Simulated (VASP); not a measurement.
# BP in VASP: notebook

BP is run at these levels: PBE, r2SCAN; tasks: single point.

Program: VASP 6.6.1. These are calculated values, not measurements. Logs are shortened: lines on timing, memory, paths and dates and some standing lists are left out, and cuts for length are marked.

## (1) The cell of the first run

The cell holds a slab with vacuum, 2 atoms: a = 3.204 Å, b = 3.204 Å, c = 24.600 Å, α = 90.00°, β = 90.00°, γ = 120.00°.

## (2) Single point, PBE

The input, INCAR:

```
ALGO = Normal ; DIPOL = 0.5 0.5 0.333
EDIFF = 1E-6 ; ENCUT = 420
GGA = PE ; GGA_COMPAT = False
IDIPOL = 3 ; ISIF = 2
ISMEAR = 0 ; LASPH = True
LCHARG = True ; LDIPOL = True
LELF = True ; LREAL = False
LVACPOTAV = True ; LVHAR = True
LWAVE = False ; NBANDS = 11
NELM = 120 ; NELMDL = -8
PREC = Accurate ; SIGMA = 0.01
```

The input, KPOINTS:

```
k-points
0
Gamma
  9 9 1
```

The input, POSCAR:

```
BP
1.0
    3.2037500377      0.0000000000      0.0000000000
   -1.6018750188      2.7745289200      0.0000000000
    0.0000000000      0.0000000000     24.6000000000
B P
1 1
Direct
    0.3333333333      0.6666666667      0.3333333333
    0.6666666667      0.3333333333      0.3333333333
```

Potentials or basis: VASP PAW PBE potentials, release 64 (B, P).

Run with:

```
$ cat potpaw_PBE.64/B/POTCAR potpaw_PBE.64/P/POTCAR > POTCAR
$ mpirun -np 1 vasp_std > vasp.out
```

OUTCAR:

```text
EDIFF = 1E-6
   ENCUT = 420
   GGA = PE
   ISIF = 2
   ISMEAR = 0
   LASPH = True
   LREAL = False
   NELM = 120
   NELMDL = -8
   PREC = Accurate

 ion  position               nearest neighbor table
   1  0.333  0.667  0.333-   2 1.85   2 1.85   2 1.85
   2  0.667  0.333  0.333-   1 1.85   1 1.85   1 1.85

  LATTYP: Found a hexagonal cell.
 ALAT       =     3.2037500377
 C/A-ratio  =     7.6785016654

  Lattice vectors:

 A1 = (   3.2037500377,   0.0000000000,   0.0000000000)
 A2 = (  -1.6018750188,   2.7745289200,   0.0000000000)
 A3 = (   0.0000000000,   0.0000000000,  24.6000000000)

Analysis of symmetry for initial positions (statically):
=====================================================================
 Subroutine PRICEL returns:
 Original cell was already a primitive cell.

 Routine SETGRP: Setting up the symmetry group for a
 hexagonal supercell.

 Subroutine GETGRP returns: Found 12 space group operations
 (whereof  6 operations were pure point group operations)
 out of a pool of 24 trial point group operations.

The static configuration has the point symmetry C_3v.
 The point group associated with its full space group is D_3h.

Analysis of symmetry for dynamics (positions and initial velocities):
=====================================================================
 Subroutine PRICEL returns:
 Original cell was already a primitive cell.

 Routine SETGRP: Setting up the symmetry group for a
 hexagonal supercell.

 Subroutine GETGRP returns: Found 12 space group operations
 (whereof  6 operations were pure point group operations)
 out of a pool of 24 trial point group operations.

The dynamic configuration has the point symmetry C_3v.
 The point group associated with its full space group is D_3h.

 Subroutine INISYM returns: Found 12 space group operations
 (whereof  6 operations are pure point group operations),
 and found     1 'primitive' translations

----------------------------------------------------------------------------------------

                                     Primitive cell

  volume of cell :     218.6669

  direct lattice vectors                    reciprocal lattice vectors
     3.203750038  0.000000000  0.000000000     0.312134214  0.180210772  0.000000000
    -1.601875019  2.774528920  0.000000000     0.000000000  0.360421545  0.000000000
     0.000000000  0.000000000 24.600000000     0.000000000  0.000000000  0.040650407

  length of vectors
     3.203750038  3.203750038 24.600000000     0.360421545  0.360421545  0.040650407

  position of ions in fractional coordinates (direct lattice)
     0.333333333  0.666666667  0.333333333
     0.666666667  0.333333333  0.333333333

  ion indices of the primitive-cell ions
   primitive index   ion index
                 1           1
                 2           2

----------------------------------------------------------------------------------------

 KPOINTS: k-points

Automatic generation of k-mesh.
 Grid dimensions read from file:
 generate k-points for:    9    9    1

 Generating k-lattice:

  Cartesian coordinates                     Fractional coordinates (reciprocal lattice)
     0.034681579  0.020023419  0.000000000     0.111111111 -0.000000000  0.000000000
     0.000000000  0.040046838  0.000000000     0.000000000  0.111111111  0.000000000
     0.000000000  0.000000000  0.040650407     0.000000000  0.000000000  1.000000000

  Length of vectors
     0.040046838  0.040046838  0.040650407

  Shift w.r.t. Gamma in fractional coordinates (k-lattice)
     0.000000000  0.000000000  0.000000000

 Subroutine IBZKPT returns following result:
 ===========================================

 Found     12 irreducible k-points:

 Following reciprocal coordinates:
            Coordinates               Weight
  0.000000  0.000000  0.000000      1.000000
  0.111111 -0.000000  0.000000      6.000000
  0.222222  0.000000  0.000000      6.000000
  0.333333 -0.000000  0.000000      6.000000
  0.444444  0.000000  0.000000      6.000000
  0.111111  0.111111  0.000000      6.000000
  0.222222  0.111111  0.000000     12.000000
  0.333333  0.111111  0.000000     12.000000
  0.444444  0.111111  0.000000      6.000000
  0.222222  0.222222  0.000000      6.000000
  0.333333  0.222222  0.000000     12.000000
  0.333333  0.333333  0.000000      2.000000
   k-points           NKPTS =     12   k-points in BZ     NKDIM =     12   number of bands    NBANDS=     11
   number of dos      NEDOS =    301   number of ions     NIONS =      2
   total plane-waves  NPLWV =  96768
   dimension x,y,z NGX =    24 NGY =   24 NGZ =  168
   dimension x,y,z NGXF=    48 NGYF=   48 NGZF=  336
   ions per type =               1   1
   NGX,Y,Z   is equivalent  to a cutoff of  12.45, 12.45, 11.35 a.u.
   NGXF,Y,Z  is equivalent  to a cutoff of  24.91, 24.91, 22.71 a.u.
 SYSTEM =  unknown system
   PREC   = accura    normal or accurate (medium, high low for compatibility)
   ISTART =      0    job   : 0-new  1-cont  2-samecut
   ICHARG =      2    charge: 1-file 2-atom 10-const
   ISPIN  =      1    spin polarized calculation?
   LNONCOLLINEAR =      F non collinear calculations
   LSORBIT =      F    spin-orbit coupling
   LASPH  =      T    aspherical Exc in radial PAW
   ENCUT  =  420.0 eV  30.87 Ry    5.56 a.u.   5.35  5.35 41.11*2*pi/ulx,y,z
   NELM   =    120;   NELMIN=  2; NELMDL= -8     # of ELM steps
   EDIFF  = 0.1E-05   stopping-criterion for ELM
   LREAL  =      F    real-space projection
   EDIFFG = 0.1E-04   stopping-criterion for IOM
   NSW    =      0    number of steps for IOM
   IBRION =     -1    ionic relax: 0-MD 1-quasi-New 2-CG
   NFREE  =      0    steps in history (QN), initial steepest desc. (CG)
   ISIF   =      2    stress and relaxation
   ISYM   =      2    0-nonsym 1-usesym 2-fastsym
   POTIM  = 0.5000    time-step for ionic-motion
   TEBEG  =    0.0;   TEEND  =   0.0 temperature during run
   PSTRESS=    0.0 pullay stress
   NELECT =       8.0000    total number of electrons
   NUPDOWN=      -1.0000    fix difference up-down
   EMIN   =  10.00;   EMAX   =-10.00  energy-range for DOS
   EFERMI =   0.00;   METHOD = LEGACY
   ISMEAR =     0;   SIGMA  =   0.01  broadening in eV -4-tet -1-fermi 0-gaus
   EFERMI_NEDOS =   21; number of points for ismear=-14 and -15
   IALGO  =     38    algorithm
   IMIX   =      4    mixing-type and parameters
     AMIX     =   0.40;   BMIX     =  1.00
     AMIX_MAG =   1.60;   BMIX_MAG =  1.00
  volume/ion in A,a.u.               =     109.33       737.82
  Fermi-wavevector in a.u.,A,eV,Ry     =   0.543472  1.027013  4.018641  0.295362
  Thomas-Fermi vector in A             =   1.571964
   LORBIT       =      0    0 simple, 1 ext, 2 COOP (PROOUT), +10 PAW based schemes
   GGA     = PE    functional components
   LHFCALC =     F    Hartree Fock is set to
   AEXX    =    0.0000 exact exchange contribution
   IVDW    =     0    specifies the selected vdW correction
   LEPSILON=     F    determine dielectric tensor
   LRPA    =     F    only Hartree local field effects (RPA)
 non-spin polarized calculation
 Gauss-broadening in eV      SIGMA  =   0.01
  energy-cutoff  :      420.00
  volume of cell :      218.67
 maximum number of plane-waves:      4355
 NGX is ok and might be reduce to    24
   NGX = 11   NGY = 11   NGZ = 83

 dipolmoment           0.000000      0.000000     -0.000002 electrons x Angstroem

 number of electron       8.0000000 magnetization

 dipolmoment           0.000000      0.000000      0.000007 electrons x Angstroem

 Free energy of the ion-electron system (eV)
  ---------------------------------------------------
  ext. energy  EPLUGINS =         0.00000000
  ---------------------------------------------------
  free energy    TOTEN  =       -12.16955398 eV

  energy without entropy =      -12.16955398  energy(sigma->0) =      -12.16955398

 E-fermi :  -3.7353     XC(G=0):  -1.7613

 val. band max:       -3.8044007314   @ k =   0.3333   0.3333   0.0000
 cond. band min:      -2.9086633261   @ k =   0.3333   0.3333   0.0000
 fundamental gap:      0.8957374053
 Fermi energy:        -3.7352642113

 k-point     1 :       0.0000    0.0000    0.0000
  band No.  band energies     occupation
      1     -17.5220      2.00000
      2      -7.9765      2.00000
      3      -5.4450      2.00000
      4      -5.4450      2.00000
      5      -0.0501      0.00000
      6       0.8869      0.00000
      7       0.8869      0.00000
      8       1.0722      0.00000
      9       1.3418      0.00000
     10       1.8538      0.00000
     11       1.9151      0.00000

 k-point     2 :       0.1111   -0.0000    0.0000
  band No.  band energies     occupation
      1     -17.3335      2.00000
      2      -7.7720      2.00000
      3      -6.3514      2.00000
      4      -5.7916      2.00000
      5       0.1503      0.00000
      6       0.5960      0.00000
      7       1.3083      0.00000
      8       1.5881      0.00000
      9       1.6376      0.00000
     10       2.1533      0.00000
     11       2.3584      0.00000

 k-point     3 :       0.2222    0.0000    0.0000
  band No.  band energies     occupation
      1     -16.7779      2.00000
      2      -8.2514      2.00000
      3      -7.1679      2.00000
      4      -6.4778      2.00000
      5      -0.0867      0.00000
      6       0.9205      0.00000
      7       1.8536      0.00000
      8       2.0691      0.00000
      9       2.3112      0.00000
     10       2.8738      0.00000
     11       3.1114      0.00000

 k-point     4 :       0.3333   -0.0000    0.0000
  band No.  band energies     occupation
      1     -15.9011      2.00000
      2     -10.2609      2.00000
      3      -7.0743      2.00000
      4      -6.2083      2.00000
      5      -0.6017      0.00000
      6      -0.2549      0.00000
      7       2.0404      0.00000
      8       3.1966      0.00000
      9       3.5139      0.00000
     10       4.0587      0.00000
     11       4.2923      0.00000

 k-point     5 :       0.4444    0.0000    0.0000
  band No.  band energies     occupation
      1     -14.9261      2.00000
      2     -11.8505      2.00000
      3      -7.4012      2.00000
      4      -5.1162      2.00000
      5      -1.9983      0.00000
      6      -0.8903      0.00000
      7       3.5261      0.00000
      8       4.7933      0.00000
      9       5.1732      0.00000
     10       5.4698      0.00000
     11       5.6854      0.00000

 k-point     6 :       0.1111    0.1111    0.0000
  band No.  band energies     occupation
      1     -16.9611      2.00000
      2      -7.5576      2.00000
      3      -7.3673      2.00000
      4      -6.5264      2.00000
      5       0.5130      0.00000
      6       0.8618      0.00000
      7       1.7774      0.00000
      8       2.0089      0.00000
      9       2.0854      0.00000
     10       2.5292      0.00000
     11       2.6417      0.00000

 k-point     7 :       0.2222    0.1111    0.0000
  band No.  band energies     occupation
      1     -16.2399      2.00000
      2      -9.3125      2.00000
      3      -7.4123      2.00000
      4      -6.5798      2.00000
      5       0.5159      0.00000
      6       0.6232      0.00000
      7       1.6068      0.00000
      8       2.7107      0.00000
      9       3.0299      0.00000
     10       3.4617      0.00000
     11       3.5736      0.00000

 k-point     8 :       0.3333    0.1111    0.0000
  band No.  band energies     occupation
      1     -15.2668      2.00000
      2     -11.0873      2.00000
      3      -7.9702      2.00000
      4      -5.4988      2.00000
      5      -1.2743      0.00000
      6       0.1982      0.00000
      7       2.9145      0.00000
      8       4.0052      0.00000
      9       4.4709      0.00000
     10       4.8658      0.00000
     11       5.1102      0.00000

 k-point     9 :       0.4444    0.1111    0.0000
  band No.  band energies     occupation
      1     -14.5970      2.00000
      2     -12.0477      2.00000
      3      -8.1578      2.00000
      4      -4.7123      2.00000
      5      -2.3553      0.00000
      6       0.0700      0.00000
      7       4.1634      0.00000
      8       4.5632      0.00000
      9       5.1518      0.00000
     10       6.0378      0.00000
     11       6.3853      0.00000

 k-point    10 :       0.2222    0.2222    0.0000
  band No.  band energies     occupation
      1     -15.4000      2.00000
      2     -10.4426      2.00000
      3      -8.6949      2.00000
      4      -5.6452      2.00000
      5      -0.8336      0.00000
      6       1.8863      0.00000
      7       2.7259      0.00000
      8       3.5801      0.00000
      9       3.5803      0.00000
     10       4.2440      0.00000
     11       4.4275      0.00000

 k-point    11 :       0.3333    0.2222    0.0000
  band No.  band energies     occupation
      1     -14.4915      2.00000
      2     -11.5851      2.00000
      3      -9.3686      2.00000
      4      -4.5494      2.00000
      5      -2.2240      0.00000
      6       2.1891      0.00000
      7       3.2109      0.00000
      8       4.0354      0.00000
      9       5.2015      0.00000
     10       5.7245      0.00000
     11       5.9300      0.00000

 k-point    12 :       0.3333    0.3333    0.0000
  band No.  band energies     occupation
      1     -14.0635      2.00000
      2     -11.7205      2.00000
      3     -10.0911      2.00000
      4      -3.8044      2.00000
      5      -2.9087      0.00000
      6       2.5897      0.00000
      7       3.5278      0.00000
      8       4.7133      0.00000
      9       5.8573      0.00000
     10       6.8588      0.00000
     11       6.9551      0.00000

------------------------ aborting loop because EDIFF is reached ----------------------------------------

  FORCE on cell =-STRESS in cart. coord.  units (eV):
  Direction    XX          YY          ZZ          XY          YZ          ZX
  --------------------------------------------------------------------------------------
  -------------------------------------------------------------------------------------
  Total        0.2921674      0.2921674     -0.0040360      0.0000000      0.0000000     -0.0000000
  in kB        2.1407176      2.1407176     -0.0295717      0.0000000      0.0000000     -0.0000000
  external PRESSURE =       1.4172879 kB  Pullay stress =       0.0000000 kB

 VOLUME and BASIS-vectors are now :
 -----------------------------------------------------------------------------
  energy-cutoff  :      420.00
  volume of cell :      218.67
      direct lattice vectors                 reciprocal lattice vectors
     3.203750038  0.000000000  0.000000000     0.312134214  0.180210772  0.000000000
    -1.601875019  2.774528920  0.000000000     0.000000000  0.360421545  0.000000000
     0.000000000  0.000000000 24.600000000     0.000000000  0.000000000  0.040650407

 POSITION                                       TOTAL-FORCE (eV/Angst)
 -----------------------------------------------------------------------------------
     -0.00000      1.84969      8.20000         0.000000     -0.000000      0.000000
      1.60188      0.92484      8.20000        -0.000000      0.000000     -0.000000
 -----------------------------------------------------------------------------------
    total drift:                               -0.000000      0.000000      0.000045

  FREE ENERGIE OF THE ION-ELECTRON SYSTEM (eV)
  ---------------------------------------------------
  free  energy   TOTEN  =       -12.1695539782 eV

  energy  without entropy=      -12.1695539782  energy(sigma->0) =      -12.16955398

 vacuum level on the upper side and lower side of the slab         1.311         1.311
```

Wall time 38 s (1 thread of Intel Xeon 8481C, shared host); peak memory 0.29 GiB.

What came out:

* Free energy: -12.1696 eV
* Band gap on the k mesh: 0.90 eV

Levels at points of the mesh, in eV from the valence-band top:
| k point | band 1 | band 2 | band 3 | band 4 | band 5 | band 6 | band 7 | band 8 |
| --- | --- | --- | --- | --- | --- | --- | --- | --- |
| (0.00, 0.00, 0.00) | -13.72 | -4.17 | -1.64 | -1.64 | 3.75 | 4.69 | 4.69 | 4.88 |

[end of part 1 of 2]
